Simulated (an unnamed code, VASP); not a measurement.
# Re in VASP and in the unnamed code

```
Re
1.0
     2.74023    0.00000    0.00000
    -1.37011    2.37311    0.00000
     0.00000    0.00000    4.41444
Re
2
Direct
  0.33333 0.66667 0.25000
  0.66667 0.33333 0.75000
```

Alike in both runs: functional LDA; k mesh 17 × 17 × 9; occupations fermi-dirac, width 0.05 eV; non-collinear spin, spin-orbit coupling.

The unnamed code relaxed the structure, and its values are those at the end. VASP's run is a single point on that final structure, the one shown.

|  | VASP | unnamed code |
| --- | --- | --- |
| version | VASP 6.6.1 | unnamed code |
| potentials or method | VASP PAW LDA potentials, release 64 (Re) | PAW with the unnamed code's default frozen-core files, fully relativistic files with spin-orbit coupling |
| plane-wave cutoff (eV) | 520 | 420 |
| valence electrons in the cell | 14 | 30 |

VASP gave:

```
pressure (GPa) : 1.5
```

Task: Which values does the unnamed code return?

Result: Pressure (GPa): 0.0.

LDA's correlation is that of Perdew and Zunger in VASP and of Perdew and Wang (1992) in the unnamed code. VASP's potentials hold 14 valence electrons a cell and the unnamed code's 30, so a difference there can come from the potentials and not from the codes.

Time and hardware:

- unnamed code: 36 s of wall time on 2 threads of an Arm Neoverse V2, started by `dft run input.yaml --threads 2 --pin off --max-ram 5120MiB --backend cpu --events-out ev --progress --plain --runs-dir out`.

Each run was timed once on a host shared with other jobs, which can slow it. The unnamed code's time covers its whole relaxation, of 5 steps. The unnamed code was a development build.
